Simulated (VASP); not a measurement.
# Li4TmGe (Pmmm) in VASP: relaxation of cell and atoms with PBE

Aim: the relaxation of cell and atoms of Li4TmGe with PBE.

Everything below comes from runs of VASP 6.6.1. Logs are shortened: lines on timing, memory, paths and dates and some standing lists are left out, and cuts for length are marked.

### 1 The cell of the first run

It takes space group Pmmm (No. 47, orthorhombic). Conventional cell: a = 3.543 Å, b = 4.641 Å, c = 7.836 Å, α = 90.00°, β = 90.00°, γ = 90.00°. Li (site symmetry mm2) has 2 Ge at 2.86 Å and 7 Li at 2.94 to 3.54 Å and 2 Tm at 3.23 Å within 3.8 Å. Within 3.6 Å of Li (site symmetry mm2) lie 7 Li at 2.61 to 3.54 Å and 2 Tm at 3.16 Å and 2 Ge at 3.49 Å. Tm (site symmetry mmm) has 4 Ge at 2.92 Å and 8 Li at 3.16 to 3.23 Å and 2 Tm at 3.54 Å within 3.8 Å. Within 3.8 Å of Ge (site symmetry mmm) lie 8 Li at 2.86 to 3.49 Å and 4 Tm at 2.92 Å and 2 Ge at 3.54 Å.

The cell was generated, and may not be a known phase.

### 2 Relaxation of cell and atoms, PBE

The input, INCAR:

```
PREC     = Accurate       # precision mode
ENCUT    = 750            # plane-wave cutoff, eV
EDIFF    = 1E-7           # SCF threshold, eV
ISMEAR   = 0              # smearing method
SIGMA    = 0.1            # smearing width, eV
LREAL    = F              # projectors in reciprocal space
LASPH    = T              # aspherical terms in the spheres
NELM     = 200            # most SCF steps
ALGO     = Normal         # electronic algorithm
ISIF     = 3              # what is computed and relaxed
LWAVE    = F              # write WAVECAR
LCHARG   = F              # write CHGCAR
GGA      = PE             # functional
IBRION   = 2              # ionic algorithm
NSW      = 100            # ionic steps
EDIFFG   = -0.01          # ionic threshold
GGA_COMPAT= F            
NELMIN   = 4            
LMAXMIX  = 6              # l up to which the mixer works
```

The input, KPOINTS:

```
regular mesh
0
Gamma
  10 8 4
```

The input, POSCAR:

```
Li4TmGe
1.0
    3.5431612258      0.0000000000      0.0000000000
    0.0000000000      4.6411963509      0.0000000000
    0.0000000000      0.0000000000      7.8358822156
Li Tm Ge
4 1 1
Direct
    0.5000000000      0.5000000000      0.7133679657
    0.5000000000      0.5000000000      0.2866320343
    0.0000000000      0.0000000000      0.6665900509
    0.0000000000      0.0000000000      0.3334099491
    0.5000000000      0.0000000000      0.0000000000
    0.0000000000      0.5000000000      0.0000000000
```

Potentials or basis: VASP PAW PBE potentials, release 64 (Li_sv, Tm_3, Ge_d), 4f in core.

The run is started by

```
$ cat potpaw_PBE.64/Li_sv/POTCAR potpaw_PBE.64/Tm_3/POTCAR potpaw_PBE.64/Ge_d/POTCAR > POTCAR
$ mpirun -np 1 vasp_std > vasp.out
```

OUTCAR:

```text
PREC = Accurate
   ENCUT = 750
   EDIFF = 1E-7
   ISMEAR = 0
   LREAL = F
   LASPH = T
   NELM = 200
   ISIF = 3
   GGA = PE
   IBRION = 2
   NSW = 100
   EDIFFG = -0.01
   NELMIN = 4

 ion  position               nearest neighbor table
   1  0.500  0.500  0.713-
   2  0.500  0.500  0.287-
   3  0.000  0.000  0.667-   5 3.16   5 3.16
   4  0.000  0.000  0.333-   5 3.16   5 3.16
   5  0.500  0.000  0.000-   6 2.92   6 2.92   6 2.92   6 2.92   3 3.16   4 3.16   3 3.16   4 3.16

   6  0.000  0.500  0.000-   5 2.92   5 2.92   5 2.92   5 2.92

  LATTYP: Found a simple orthorhombic cell.
 ALAT       =     3.5431612258
 B/A-ratio  =     1.3099026703
 C/A-ratio  =     2.2115511308

  Lattice vectors:

 A1 = (   3.5431612258,   0.0000000000,   0.0000000000)
 A2 = (   0.0000000000,   4.6411963509,   0.0000000000)
 A3 = (   0.0000000000,   0.0000000000,   7.8358822156)

Analysis of symmetry for initial positions (statically):
=====================================================================
 Subroutine PRICEL returns:
 Original cell was already a primitive cell.

 Routine SETGRP: Setting up the symmetry group for a
 simple orthorhombic supercell.

 Subroutine GETGRP returns: Found  8 space group operations
 (whereof  8 operations were pure point group operations)
 out of a pool of  8 trial point group operations.

The static configuration has the point symmetry D_2h.

Analysis of symmetry for dynamics (positions and initial velocities):
=====================================================================
 Subroutine PRICEL returns:
 Original cell was already a primitive cell.

 Routine SETGRP: Setting up the symmetry group for a
 simple orthorhombic supercell.

 Subroutine GETGRP returns: Found  8 space group operations
 (whereof  8 operations were pure point group operations)
 out of a pool of  8 trial point group operations.

The dynamic configuration has the point symmetry D_2h.

 Subroutine INISYM returns: Found  8 space group operations
 (whereof  8 operations are pure point group operations),
 and found     1 'primitive' translations

----------------------------------------------------------------------------------------

                                     Primitive cell

  volume of cell :     128.8572

  direct lattice vectors                    reciprocal lattice vectors
     3.543161226  0.000000000  0.000000000     0.282233840  0.000000000  0.000000000
     0.000000000  4.641196351  0.000000000     0.000000000  0.215461688  0.000000000
     0.000000000  0.000000000  7.835882216     0.000000000  0.000000000  0.127618049

  length of vectors
     3.543161226  4.641196351  7.835882216     0.282233840  0.215461688  0.127618049

  position of ions in fractional coordinates (direct lattice)
     0.500000000  0.500000000  0.713367966
     0.500000000  0.500000000  0.286632034
     0.000000000  0.000000000  0.666590051
     0.000000000  0.000000000  0.333409949
     0.500000000  0.000000000  0.000000000
     0.000000000  0.500000000  0.000000000

  ion indices of the primitive-cell ions
   primitive index   ion index
                 1           1
                 2           2
                 3           3
                 4           4
                 5           5
                 6           6

----------------------------------------------------------------------------------------

 KPOINTS: regular mesh

Automatic generation of k-mesh.
 Grid dimensions read from file:
 generate k-points for:   10    8    4

 Generating k-lattice:

  Cartesian coordinates                     Fractional coordinates (reciprocal lattice)
     0.028223384  0.000000000  0.000000000     0.100000000  0.000000000  0.000000000
     0.000000000  0.026932711  0.000000000     0.000000000  0.125000000  0.000000000
     0.000000000  0.000000000  0.031904512     0.000000000  0.000000000  0.250000000

  Length of vectors
     0.028223384  0.026932711  0.031904512

  Shift w.r.t. Gamma in fractional coordinates (k-lattice)
     0.000000000  0.000000000  0.000000000

 Subroutine IBZKPT returns following result:
 ===========================================

 Found     90 irreducible k-points:

 Following reciprocal coordinates:
            Coordinates               Weight
  0.000000  0.000000  0.000000      1.000000
  0.100000  0.000000  0.000000      2.000000
  0.200000  0.000000  0.000000      2.000000
  0.300000  0.000000  0.000000      2.000000
  0.400000  0.000000  0.000000      2.000000
  0.500000  0.000000  0.000000      1.000000
[... 16 lines left out ...]
  0.400000  0.375000  0.000000      4.000000
  0.500000  0.375000  0.000000      2.000000
 [... further k-points ...]
   k-points           NKPTS =     90   k-points in BZ     NKDIM =     90   number of bands    NBANDS=     21
   number of dos      NEDOS =    301   number of ions     NIONS =      6
   total plane-waves  NPLWV =  94080
   dimension x,y,z NGX =    32 NGY =   42 NGZ =   70
   dimension x,y,z NGXF=    64 NGYF=   84 NGZF=  140
   ions per type =               4   1   1
   NGX,Y,Z   is equivalent  to a cutoff of  15.01, 15.04, 14.85 a.u.
   NGXF,Y,Z  is equivalent  to a cutoff of  30.03, 30.09, 29.70 a.u.
 SYSTEM =  unknown system
   PREC   = accura    normal or accurate (medium, high low for compatibility)
   ISTART =      0    job   : 0-new  1-cont  2-samecut
   ICHARG =      2    charge: 1-file 2-atom 10-const
   ISPIN  =      1    spin polarized calculation?
   LNONCOLLINEAR =      F non collinear calculations
   LSORBIT =      F    spin-orbit coupling
   LASPH  =      T    aspherical Exc in radial PAW
   ENCUT  =  750.0 eV  55.12 Ry    7.42 a.u.   7.91 10.36 17.50*2*pi/ulx,y,z
   NELM   =    200;   NELMIN=  4; NELMDL= -5     # of ELM steps
   EDIFF  = 0.1E-06   stopping-criterion for ELM
   LREAL  =      F    real-space projection
   EDIFFG = -.1E-01   stopping-criterion for IOM
   NSW    =    100    number of steps for IOM
   IBRION =      2    ionic relax: 0-MD 1-quasi-New 2-CG
   NFREE  =      1    steps in history (QN), initial steepest desc. (CG)
   ISIF   =      3    stress and relaxation
   ISYM   =      2    0-nonsym 1-usesym 2-fastsym
   POTIM  = 0.5000    time-step for ionic-motion
   TEBEG  =    0.0;   TEEND  =   0.0 temperature during run
   PSTRESS=    0.0 pullay stress
   NELECT =      35.0000    total number of electrons
   NUPDOWN=      -1.0000    fix difference up-down
   EMIN   =  10.00;   EMAX   =-10.00  energy-range for DOS
   EFERMI =   0.00;   METHOD = LEGACY
   ISMEAR =     0;   SIGMA  =   0.10  broadening in eV -4-tet -1-fermi 0-gaus
   EFERMI_NEDOS =   21; number of points for ismear=-14 and -15
   IALGO  =     38    algorithm
   IMIX   =      4    mixing-type and parameters
     AMIX     =   0.40;   BMIX     =  1.00
     AMIX_MAG =   1.60;   BMIX_MAG =  1.00
  volume/ion in A,a.u.               =      21.48       144.93
  Fermi-wavevector in a.u.,A,eV,Ry     =   1.060217  2.003519 15.293754  1.124059
  Thomas-Fermi vector in A             =   2.195590
   LORBIT       =      0    0 simple, 1 ext, 2 COOP (PROOUT), +10 PAW based schemes
   GGA     = PE    functional components
   LHFCALC =     F    Hartree Fock is set to
   AEXX    =    0.0000 exact exchange contribution
   IVDW    =     0    specifies the selected vdW correction
   LEPSILON=     F    determine dielectric tensor
   LRPA    =     F    only Hartree local field effects (RPA)
 conjugate gradient relaxation of ions
 non-spin polarized calculation
 Gauss-broadening in eV      SIGMA  =   0.10
  energy-cutoff  :      750.00
  volume of cell :      128.86
 maximum number of plane-waves:      6046
 NGX is ok and might be reduce to    32

--------------------------------------- Ionic step        1  -------------------------------------------

 number of electron      34.9999980 magnetization

 Free energy of the ion-electron system (eV)
  ---------------------------------------------------
  ext. energy  EPLUGINS =         0.00000000
  ---------------------------------------------------
  free energy    TOTEN  =       -17.48191997 eV

  energy without entropy =      -17.46421336  energy(sigma->0) =      -17.47306666

------------------------ aborting loop because EDIFF is reached ----------------------------------------

  FORCE on cell =-STRESS in cart. coord.  units (eV):
  Direction    XX          YY          ZZ          XY          YZ          ZX
  --------------------------------------------------------------------------------------
  -------------------------------------------------------------------------------------
  Total       -0.8165510      0.4066316      0.6342650      0.0000000      0.0000000      0.0000000
  in kB      -10.1527836      5.0559525      7.8862870      0.0000000      0.0000000      0.0000000
  external PRESSURE =       0.9298186 kB  Pullay stress =       0.0000000 kB
[... 101 lines left out ...]
  FREE ENERGIE OF THE ION-ELECTRON SYSTEM (eV)
  ---------------------------------------------------
  free  energy   TOTEN  =       -17.5111476905 eV

  energy  without entropy=      -17.4973108270  energy(sigma->0) =      -17.50422926

[... ionic steps 4 to 8 ...]

--------------------------------------- Ionic step        9  -------------------------------------------

 number of electron      35.0000002 magnetization

------------------------ aborting loop because EDIFF is reached ----------------------------------------

  FORCE on cell =-STRESS in cart. coord.  units (eV):
  Direction    XX          YY          ZZ          XY          YZ          ZX
  --------------------------------------------------------------------------------------
  -------------------------------------------------------------------------------------
  Total        0.0758805     -0.0455481      0.0423331      0.0000000      0.0000000      0.0000000
  in kB        0.9417387     -0.5652890      0.5253884      0.0000000      0.0000000      0.0000000
  external PRESSURE =       0.3006127 kB  Pullay stress =       0.0000000 kB
[... 65 lines left out ...]
  energy  without entropy=      -17.5024442206  energy(sigma->0) =      -17.50925148

--------------------------------------- Ionic step       11  -------------------------------------------

 number of electron      35.0000001 magnetization

 Free energy of the ion-electron system (eV)
  ---------------------------------------------------
  ext. energy  EPLUGINS =         0.00000000
  ---------------------------------------------------
  free energy    TOTEN  =       -17.51621044 eV

  energy without entropy =      -17.50256655  energy(sigma->0) =      -17.50938849

 E-fermi :   2.0155     XC(G=0):  -8.2696

 val. band max:        2.0081480248   @ k =   0.4000   0.3750   0.2500
 cond. band min:       2.0357501399   @ k =   0.2000   0.3750   0.5000
 fundamental gap:      0.0276021151
 Fermi energy:         2.0154534151

 k-point     1 :       0.0000    0.0000    0.0000
  band No.  band energies     occupation
      1     -44.6502      2.00000
      2     -44.6430      2.00000
      3     -44.6319      2.00000
      4     -44.6199      2.00000
      5     -23.5232      2.00000
      6     -23.4757      2.00000
[... 550 lines left out ...]
      5     -23.6134      2.00000
      6     -23.4825      2.00000
[... 13 lines left out ...]
     20       2.8514      0.00000
     21       3.3762      0.00000

 [... further k-points ...]
[... 5 lines left out ...]
  --------------------------------------------------------------------------------------
  -------------------------------------------------------------------------------------
  Total        0.0146913     -0.0239479      0.0219749     -0.0000000      0.0000000      0.0000000
  in kB        0.1821658     -0.2969448      0.2724801     -0.0000000      0.0000000      0.0000000
  external PRESSURE =       0.0525670 kB  Pullay stress =       0.0000000 kB
[... 21 lines left out ...]
  FREE ENERGIE OF THE ION-ELECTRON SYSTEM (eV)
  ---------------------------------------------------
  free  energy   TOTEN  =       -17.5162104358 eV

  energy  without entropy=      -17.5025665517  energy(sigma->0) =      -17.50938849

 reached required accuracy - stopping structural energy minimisation
```

It took 19 min on 1 thread of Intel Xeon 6975P-C (Granite Rapids), shared host; peak memory 0.63 GiB.

What came out:

- Free energy: -17.5162 eV
- Relaxed volume: 21.54 Å³/atom
- Relaxed cell: a = 3.415 Å, b = 4.738 Å, c = 7.985 Å, α = 90.00°, β = 90.00°, γ = 90.00°
- Space group after relaxing (to 0.1 Å): Pmmm (No. 47)
- Energy gained by relaxing: 5.7 meV/atom
- Ionic steps: 11
- Pressure after relaxing: 0.0 GPa
- Largest force after relaxing: 0.004 eV/Å
- Band gap on the k mesh: zero (an odd number of electrons rules out a gap without spin polarisation)

Forces in eV/Å, atoms in the order of the input:
```
Li   0.000  0.000 -0.004
Li   0.000  0.000  0.004
Li   0.000  0.000 -0.001
Li   0.000  0.000  0.001
Tm   0.000  0.000  0.000
Ge   0.000  0.000  0.000
```

Step by step:
| step | energy change (eV) | largest force (eV/Å) | pressure (GPa) | volume (Å³) |
| --- | --- | --- | --- | --- |
| 1 | 0.0000 | 0.0711 | 0.09 | 128.86 |
| 2 | -0.0103 | 0.0588 | 0.08 | 129.08 |
| 3 | -0.0292 | 0.0869 | 0.04 | 129.71 |
| 4 | -0.0300 | 0.0969 | 0.03 | 129.87 |
| 5 | -0.0300 | 0.0955 | 0.03 | 129.84 |
| 6 | -0.0320 | 0.0727 | -0.08 | 130.04 |
| 7 | -0.0328 | 0.0465 | -0.21 | 130.27 |
| 8 | -0.0341 | 0.0208 | -0.01 | 129.32 |
| 9 | -0.0341 | 0.0142 | 0.03 | 129.10 |
| 10 | -0.0341 | 0.0135 | 0.05 | 129.07 |
| 11 | -0.0343 | 0.0043 | 0.01 | 129.21 |

Final structure:
```yaml
crystal:
  lattice:
    - [3.41513, 0.00000, 0.00000]
    - [0.00000, 4.73848, 0.00000]
    - [0.00000, 0.00000, 7.98468]
  atoms:
    - { symbol: Li, position: [0.50000, 0.50000, 0.71139] }
    - { symbol: Li, position: [0.50000, 0.50000, 0.28861] }
    - { symbol: Li, position: [0.00000, 0.00000, 0.66120] }
    - { symbol: Li, position: [0.00000, 0.00000, 0.33880] }
    - { symbol: Tm, position: [0.50000, 0.00000, 0.00000] }
    - { symbol: Ge, position: [0.00000, 0.50000, 0.00000] }
```

Caveat: spin-orbit coupling is left out, which moves the levels of the heavy elements; the 4f electrons are frozen in the core, so they carry no moment and show no levels. Spin polarisation is off, so any magnetic state and its effect on volume and gap are missing.

The gap in the log of VASP goes by the Fermi energy; the results here count the filled bands.